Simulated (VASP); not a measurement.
A run of VASP 6.6.1:

The input INCAR:

```
  PREC = Accurate
  ENCUT = 1340
  EDIFF = 1E-6
  ISMEAR = 0
  SIGMA = 0.02
  LREAL = F
  LASPH = T
  NELM = 200
  ALGO = Normal
  ISIF = 2
  LWAVE = F
  LCHARG = T
  LMAXMIX = 4
  LDAU = T
  LDAUTYPE = 2
  LDAUL = -1 2 -1
  LDAUU = 0 4 0
  LDAUJ = 0 0 0
  LDAUPRINT = 1
  GGA = PE
  LELF = T
  LVHAR = T
  NBANDS = 28
  GGA_COMPAT = F
```

The input KPOINTS:

```
Automatic mesh
0
Gamma
  6 6 6
```

File POSCAR:

```
BaTiO3
1.0
    2.9892485377      1.7258434479      2.4517903641
   -2.9892485377      1.7258434479      2.4517903641
    0.0000000000     -3.4516868959      2.4517903640
Ba Ti O
1 1 3
Direct
    0.0139316048      0.0139316048      0.0139316048
    0.5267947097      0.5267947097      0.5267947097
    0.4841135183      0.9621476492      0.4841135183
    0.4841135183      0.4841135183      0.9621476492
    0.9621476492      0.4841135183      0.4841135183
```

Potentials or basis: VASP PAW PBE potentials, release 64 (Ba_sv, Ti_sv, O_h).

The run is started by

```bash
$ cat potpaw_PBE.64/Ba_sv/POTCAR potpaw_PBE.64/Ti_sv/POTCAR potpaw_PBE.64/O_h/POTCAR > POTCAR
$ mpirun -np 1 vasp_std > vasp.out
```

Hardware: 1 thread of Intel(R) Xeon(R) 6975P-C (Granite Rapids) (shared host).

Task: How long does it take, and how much memory?

Result: Run time: 3.7 min on 1 thread of Intel(R) Xeon(R) 6975P-C (Granite Rapids), on a shared host, peak memory 0.57 GiB. Counts: scf iterations 17, k points 32.
